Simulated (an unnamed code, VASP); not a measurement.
ThSb in VASP and in the unnamed code

```
Th Sb
1.0
     0.00000    3.17000    3.17000
     3.17000    0.00000    3.17000
     3.17000    3.17000    0.00000
Th Sb
1 1
Cartesian
  3.1700 3.1700 3.1700
  0.0000 0.0000 0.0000
```

Alike in both runs: task single point; functional r2SCAN; k mesh 9 × 9 × 9; no spin polarisation.

|  | VASP | unnamed code |
| --- | --- | --- |
| version | VASP 6.6.1 | unnamed code |
| potentials or method | VASP PAW PBE potentials, release 64 (Th, Sb) | PAW plane waves |
| plane-wave cutoff (eV) | 800 | 500 |
| occupations | fermi-dirac, width 0.1 eV | fermi-dirac |
| valence electrons in the cell | 17 | 27 |

```tsv
	VASP	unnamed code	unnamed code less VASP
pressure (GPa)	1.5	1.5	-0.06
```

VASP's potentials were made for PBE, not for r2SCAN. VASP's potentials hold 17 valence electrons a cell and the unnamed code's 27, so a difference there can come from the potentials and not from the codes.

Neither program's run includes spin-orbit coupling.
